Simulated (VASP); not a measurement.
# Yb (Pm-3m) in VASP: notebook, part 2 of 2

VASP 6.6.1. The steps go on from the part before.

**4. Single point, BLYP (47.90 Å³/atom)**

This run uses another cell than the first one, of 47.90 Å³/atom.

The input, INCAR:

```
SYSTEM = Yb
PREC     = Accurate       ! precision mode
ENCUT    = 600            ! plane-wave cutoff, eV
EDIFF    = 1E-6           ! SCF threshold, eV
ISMEAR   = -1             ! smearing method
SIGMA    = 0.1            ! smearing width, eV
LREAL    = .False.        ! projectors in reciprocal space
LASPH    = .True.         ! aspherical terms in the spheres
NELM     = 200            ! most SCF steps
ALGO     = Normal         ! electronic algorithm
ISIF     = 2              ! what is computed and relaxed
LWAVE    = .False.        ! write WAVECAR
LCHARG   = .True.         ! write CHGCAR
GGA      = B5             ! functional
ALDAX    = 1.0          
AGGAX    = 1.0          
AGGAC    = 1.0          
ALDAC    = 0.0          
LELF     = .True.         ! ELF
LVHAR    = .True.       
NBANDS   = 18             ! bands
GGA_COMPAT= .False.      
LMAXMIX  = 6              ! l up to which the mixer works
```

The input, KPOINTS:

```
regular mesh
0
Gamma
  10 10 10
  0 0 0
```

The input, POSCAR:

```
Yb
1.0
    3.6316171828      0.0000000000      0.0000000000
    0.0000000000      3.6316171828      0.0000000000
    0.0000000000      0.0000000000      3.6316171828
Yb
1
Direct
    0.0000000000      0.0000000000      0.0000000000
```

Potentials or basis: VASP PAW PBE potentials, release 64 (Yb).

Launch:

```console
$ cat potpaw_PBE.64/Yb/POTCAR > POTCAR
$ mpirun -np 1 vasp_std > vasp.out
```

OUTCAR:

```text
SYSTEM = Yb
   PREC = Accurate
   ENCUT = 600
   EDIFF = 1E-6
   ISMEAR = -1
   LREAL = .False.
   LASPH = .True.
   NELM = 200
   ISIF = 2
   GGA = B5

 ion  position               nearest neighbor table
   1  0.000  0.000  0.000-

  LATTYP: Found a simple cubic cell.
 ALAT       =     3.6316171828

  Lattice vectors:

 A1 = (   3.6316171828,   0.0000000000,   0.0000000000)
 A2 = (   0.0000000000,   3.6316171828,   0.0000000000)
 A3 = (   0.0000000000,   0.0000000000,   3.6316171828)

Analysis of symmetry for initial positions (statically):
=====================================================================
 Subroutine PRICEL returns:
 Original cell was already a primitive cell.

 Routine SETGRP: Setting up the symmetry group for a
 simple cubic supercell.

 Subroutine GETGRP returns: Found 48 space group operations
 (whereof 48 operations were pure point group operations)
 out of a pool of 48 trial point group operations.

The static configuration has the point symmetry O_h .

Analysis of symmetry for dynamics (positions and initial velocities):
=====================================================================
 Subroutine PRICEL returns:
 Original cell was already a primitive cell.

 Routine SETGRP: Setting up the symmetry group for a
 simple cubic supercell.

 Subroutine GETGRP returns: Found 48 space group operations
 (whereof 48 operations were pure point group operations)
 out of a pool of 48 trial point group operations.

The dynamic configuration has the point symmetry O_h .

 Subroutine INISYM returns: Found 48 space group operations
 (whereof 48 operations are pure point group operations),
 and found     1 'primitive' translations

----------------------------------------------------------------------------------------

                                     Primitive cell

[... 102 lines left out ...]
   EFERMI =   0.00;   METHOD = LEGACY
   ISMEAR =    -1;   SIGMA  =   0.10  broadening in eV -4-tet -1-fermi 0-gaus
   EFERMI_NEDOS =   21; number of points for ismear=-14 and -15
   IALGO  =     38    algorithm
   IMIX   =      4    mixing-type and parameters
     AMIX     =   0.40;   BMIX     =  1.00
     AMIX_MAG =   1.60;   BMIX_MAG =  1.00
  volume/ion in A,a.u.               =      47.90       323.22
  Fermi-wavevector in a.u.,A,eV,Ry     =   1.300305  2.457220 23.004631  1.690793
  Thomas-Fermi vector in A             =   2.431512
   LORBIT       =      0    0 simple, 1 ext, 2 COOP (PROOUT), +10 PAW based schemes
   GGA     = B5    functional components
   LHFCALC =     F    Hartree Fock is set to
   AEXX    =    0.0000 exact exchange contribution
   IVDW    =     0    specifies the selected vdW correction
   LEPSILON=     F    determine dielectric tensor
   LRPA    =     F    only Hartree local field effects (RPA)
 non-spin polarized calculation
  energy-cutoff  :      600.00
  volume of cell :       47.90
 maximum number of plane-waves:      1628
 NGX is ok and might be reduce to    30

 number of electron      24.0000001 magnetization

 Free energy of the ion-electron system (eV)
  ---------------------------------------------------
  ext. energy  EPLUGINS =         0.00000000
  ---------------------------------------------------
  free energy    TOTEN  =        -2.31499743 eV

  energy without entropy =       -2.22395601  energy(sigma->0) =       -2.26947672

 E-fermi :   1.0655     XC(G=0):  -7.7648

 val. band max:        0.9999748040   @ k =   0.5000   0.4000   0.0000
 cond. band min:       1.0896594915   @ k =   0.4000   0.4000   0.3000
 fundamental gap:      0.0896846875
 Fermi energy:         1.0655273365

 k-point     1 :       0.0000    0.0000    0.0000
  band No.  band energies     occupation
      1     -50.7789      2.00000
      2     -23.2644      2.00000
      3     -23.2644      2.00000
      4     -23.2644      2.00000
      5      -3.2848      2.00000
      6       0.5278      1.99080
[... 481 lines left out ...]
      5      -1.7919      2.00000
      6       0.4923      1.99354
[... 10 lines left out ...]
     17       5.9937      0.00000
     18       7.6118      0.00000

 [... further k-points ...]

------------------------ aborting loop because EDIFF is reached ----------------------------------------

  FORCE on cell =-STRESS in cart. coord.  units (eV):
  Direction    XX          YY          ZZ          XY          YZ          ZX
  --------------------------------------------------------------------------------------
  -------------------------------------------------------------------------------------
  Total       -0.2397631     -0.2397631     -0.2397631     -0.0000000     -0.0000000     -0.0000000
  in kB       -8.0203409     -8.0203409     -8.0203409     -0.0000000     -0.0000000     -0.0000000
  external PRESSURE =      -8.0203409 kB  Pullay stress =       0.0000000 kB

 VOLUME and BASIS-vectors are now :
 -----------------------------------------------------------------------------
  energy-cutoff  :      600.00
  volume of cell :       47.90
      direct lattice vectors                 reciprocal lattice vectors
     3.631617183  0.000000000  0.000000000     0.275359420  0.000000000  0.000000000
     0.000000000  3.631617183  0.000000000     0.000000000  0.275359420  0.000000000
     0.000000000  0.000000000  3.631617183     0.000000000  0.000000000  0.275359420

 POSITION                                       TOTAL-FORCE (eV/Angst)
 -----------------------------------------------------------------------------------
      0.00000      0.00000      0.00000         0.000000      0.000000      0.000000
 -----------------------------------------------------------------------------------
    total drift:                                0.000000      0.000000     -0.000000

  FREE ENERGIE OF THE ION-ELECTRON SYSTEM (eV)
  ---------------------------------------------------
  free  energy   TOTEN  =        -2.3149974333 eV

  energy  without entropy=       -2.2239560134  energy(sigma->0) =       -2.26947672
```

stdout:

```text
POSCAR found type information on POSCAR Yb
 POSCAR found :  1 types and       1 ions
 scaLAPACK will be used
 -----------------------------------------------------------------------------
|                                                                             |
|                                                                             |
|     You enforced a specific xc type in the INCAR file but a different       |
|     I HOPE YOU KNOW WHAT YOU ARE DOING!                                     |
|                                                                             |
 -----------------------------------------------------------------------------

 LDA part: xc-table for (Slater(with rela. corr.)+VWN5), standard interpolation
 POSCAR, INCAR and KPOINTS ok, starting setup
 FFT: planning ... GRIDC
 FFT: planning ... GRID_SOFT
 FFT: planning ... GRID
 WAVECAR not read
 entering main loop
```

Wall time 5.4 min (1 thread of Intel Xeon (Emerald Rapids), shared host); peak memory 0.22 GiB.

Results:

- Free energy: -2.3150 eV
- Pressure: -0.8 GPa
- Band gap on the k mesh: zero (bands 12 and 13 overlap by 0.88 eV)

Caveat: the PAW data sets were made with another functional, which shifts forces and pressure a little; spin-orbit coupling is left out, which moves the levels of the heavy elements. Spin polarisation is off, so any magnetic state and its effect on volume and gap are missing.

**5. Summary**

| cell | gap on the mesh (eV) | pressure (GPa) |
| --- | --- | --- |
| a = 3.497 Å, 1 atom | none | -0.3 |
| a = 3.351 Å, 1 atom | none | 2.0 |
| a = 3.632 Å, 1 atom | none | -0.8 |

Alike in all rows: task single point; level BLYP; potentials or basis VASP PAW PBE potentials, release 64 (Yb); no spin polarisation; k mesh 10 × 10 × 10; cutoff (eV) 600; smearing fermi-dirac 0.1 eV.

Caveats: the PAW data sets were made with another functional, which shifts forces and pressure a little; spin-orbit coupling is left out, which moves the levels of the heavy elements.

Absolute energies hang on the potentials; compare differences alone.

The gap in the log of VASP goes by the Fermi energy; the results here count the filled bands.